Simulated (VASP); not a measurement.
A run of VASP 6.6.1:

INCAR

```
SYSTEM = TaAs3
ALGO = Normal
EDIFF = 1E-6
ENCUT = 520
GGA = PE
ISIF = 2
ISMEAR = 0
LASPH = .TRUE.
LCHARG = .FALSE.
LREAL = .FALSE.
LWAVE = .FALSE.
NBANDS = 36
NELM = 60
PREC = Accurate
SIGMA = 0.1
```

Contents of KPOINTS:

```
k-points
0
G
  3 3 3
  0 0 0
```

The input POSCAR:

```
TaAs3
1.0
    3.7010131965      2.1367809653      3.4759809020
   -3.7010131965      2.1367809653      3.4759809020
    0.0000000000     -4.2735619305      3.4759809020
Ta As
2 6
Direct
    0.2690000000      0.2690000000      0.2690000000
    0.7310000000      0.7310000000      0.7310000000
    0.7970000000      0.2520000000      0.7970000000
    0.7970000000      0.7970000000      0.2520000000
    0.2520000000      0.7970000000      0.7970000000
    0.2030000000      0.7480000000      0.2030000000
    0.7480000000      0.2030000000      0.2030000000
    0.2030000000      0.2030000000      0.7480000000
```

Potentials or basis: VASP PAW PBE potentials, release 64 (Ta_pv, As).

Launch:

```bash
$ cat potpaw_PBE.64/Ta_pv/POTCAR potpaw_PBE.64/As/POTCAR > POTCAR
$ mpirun -np 1 vasp_std > vasp.out
```

Hardware: 1 thread of Intel(R) Xeon(R) 6975P-C (Granite Rapids) (shared host).

Question: How long does it take, and how much memory?

Answer: Run time: 30 s on 1 thread of Intel(R) Xeon(R) 6975P-C (Granite Rapids) (shared host), peak memory 0.25 GiB. Counts: scf iterations 14, k points 6.
